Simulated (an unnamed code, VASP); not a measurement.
**One calculation of GaSb, two programs**

```
Ga Sb
1.0
     4.34917    0.00000    0.00000
    -2.17458    3.76649    0.00000
     0.00000    0.00000   18.91029
Ga Sb
2 2
Direct
  0.33333 0.66667 0.27525
  0.22222 0.88889 0.54258
  0.66667 0.33333 0.23797
  0.55556 0.55556 0.50529
```

Alike in both runs: task single point; functional PBE; dispersion D3(BJ); k mesh 6 × 6 × 1; occupations gaussian, width 0.05 eV; no spin polarisation.

|  | VASP | unnamed code |
| --- | --- | --- |
| version | VASP 6.6.1 | unnamed code |
| potentials or method | VASP PAW PBE potentials, release 64 (Ga_d, Sb) | scalar-relativistic, plane waves, PAW |
| plane-wave cutoff (eV) | 400 | 420 |
| valence electrons in the cell | 36 | 56 |

The unnamed code gave:

| Property | Result |
| --- | --- |
| gap on the k mesh at the Fermi level (eV) | 0.39 |
| least direct gap on the mesh (eV) | 0.39 |
| rms of the force components (eV/Å) | 0.047 |

Estimate VASP's values.

gap on the k mesh at the Fermi level (eV): 0.37; least direct gap on the mesh (eV): 0.37; rms of the force components (eV/Å): 0.053.

VASP's potentials hold 36 valence electrons a cell and the unnamed code's 56, so a difference there can come from the potentials and not from the codes.

Spin-orbit coupling is off throughout.

Run times:

- unnamed code: 22 s of wall time on 1 thread of an Arm Neoverse V2, started by `dft run input.yaml --threads 1 --pin off --max-ram 3072MiB --backend cpu --events-out ev --progress --plain --runs-dir out`.

Each run was timed once on a shared host, so it is rough. A time includes anything else that the run computed. The unnamed code was a development build. These times show the scale of the cost.
